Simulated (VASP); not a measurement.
Set up this calculation in VASP 6.6.1, as the native input.

| Quantity | Value |
| --- | --- |
| Task | relaxation of shape and atoms at fixed volume |
| Functional | PBE |
| Potentials or basis | VASP PAW PBE potentials, release 64 (Mg, S) |
| Cutoff | 600 eV |
| k mesh | 4 × 4 × 6 |
| Occupations | gaussian, width 0.02 eV |
| Spin | no spin polarisation |
| Dipole correction | no |
| Further INCAR settings | ALGO = Normal; EDIFF = 1e-07; IBRION = 2; EDIFFG = -0.01; NSW = 50; ISIF = 4 |

The structure of MgS lies in POSCAR:

```
MgS
1.0
    7.0366944876      0.0000000000      0.0000000000
    0.0000000000      7.0366944876      0.0000000000
    0.0000000000      0.0000000000      3.7296223971
Mg S
4 4
Direct
    0.6640866202      0.6640866202      0.5000000000
    0.1640866202      0.8359133798      0.2500000000
    0.3359133798      0.3359133798      0.0000000000
    0.8359133798      0.1640866202      0.7500000000
    0.8316904125      0.8316904125      0.0000000000
    0.3316904125      0.6683095875      0.7500000000
    0.1683095875      0.1683095875      0.5000000000
    0.6683095875      0.3316904125      0.2500000000
```

The input as run:

INCAR

```
SYSTEM = MgS
PREC     = Accurate       ! precision mode
ENCUT    = 600            ! plane-wave cutoff, eV
EDIFF    = 1E-7           ! SCF threshold, eV
ISMEAR   = 0              ! smearing method
SIGMA    = 0.02           ! smearing width, eV
LREAL    = .False.        ! projectors in reciprocal space
LASPH    = .True.         ! aspherical terms in the spheres
NELM     = 60             ! most SCF steps
ALGO     = Normal         ! electronic algorithm
ISIF     = 4              ! what is computed and relaxed
LWAVE    = .False.        ! write WAVECAR
LCHARG   = .False.        ! write CHGCAR
GGA      = PE             ! functional
IBRION   = 2              ! ionic algorithm
NSW      = 50             ! ionic steps
EDIFFG   = -0.01          ! ionic threshold
```

KPOINTS

```
Automatic mesh
0
Gamma
  4 4 6
  0 0 0
```

Potentials or basis: VASP PAW PBE potentials, release 64 (Mg, S).

The run is started by

```bash
$ cat potpaw_PBE.64/Mg/POTCAR potpaw_PBE.64/S/POTCAR > POTCAR
$ mpirun -np 1 vasp_std > vasp.out
```

It gave:

* Energy gained by relaxing: 0.0 meV/atom
* Ionic steps: 2
* Pressure after relaxing: -1.7 GPa
* Largest force after relaxing: 0.006 eV/Å
* Band gap on the k mesh: 2.71 eV

Run time: 3.9 min on 1 thread of Intel Xeon 8259CL, on a shared host, peak memory 0.36 GiB.
